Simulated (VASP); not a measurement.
A run of VASP 6.6.1 is set up as follows.

The input INCAR:

```
PREC = Accurate
ENCUT = 600
EDIFF = 1E-6
ISMEAR = -1
SIGMA = 0.02
LREAL = F
LASPH = T
NELM = 80
ALGO = Normal
ISIF = 3
LWAVE = F
LCHARG = F
LDIPOL = T
IDIPOL = 3
DIPOL = 0.5 0.5 0.299
GGA = PS
IBRION = 2
NSW = 80
EDIFFG = -0.005
```

The input KPOINTS:

```
regular mesh
0
Gamma
  12 12 1
```

The input POSCAR:

```
OsBr2
1.0
    3.8298438559      0.0000000000      0.0000000000
   -1.9149219279      3.3167420717      0.0000000000
    0.0000000000      0.0000000000     30.1507204936
Os Br
1 2
Direct
    0.0000000000      0.0000000000      0.2985003294
    0.3333333333      0.6666666667      0.3402805880
    0.6666666667      0.3333333333      0.2567200709
```

Potentials or basis: VASP PAW PBE potentials, release 64 (Os, Br).

The run is started by

```bash
$ cat potpaw_PBE.64/Os/POTCAR potpaw_PBE.64/Br/POTCAR > POTCAR
$ mpirun -np 1 vasp_std > vasp.out
```

Task: What does it give for the relaxed cell?

Result: a = 3.784 Å, b = 3.784 Å, c = 29.925 Å, α = 90.00°, β = 90.00°, γ = 120.00°.

Task: Predict the band gap on the k mesh.

Result: 1.19 eV.

Task: Predict the space group after relaxing (to 0.1 Å).

Result: P-3m1 (No. 164).

Final structure:
```yaml
crystal:
  lattice:
    - [3.78379, 0.00000, 0.00000]
    - [-1.89189, 3.27686, 0.00000]
    - [0.00000, 0.00000, 29.92537]
  atoms:
    - { symbol: Os, position: [0.00000, 0.00000, 0.29850] }
    - { symbol: Br, position: [0.33333, 0.66667, 0.34000] }
    - { symbol: Br, position: [0.66667, 0.33333, 0.25700] }
```

Caveat: the relaxation moved the vacuum too, so the length across it says nothing of the material; spin-orbit coupling is left out, which moves the levels of the heavy elements.

The PBEsol cell relaxation behind this (3 atoms in its input) needed 7.2 min of wall time on one MPI rank of Intel Xeon 6975P-C (Granite Rapids). The host was shared with other jobs, which can slow a run.
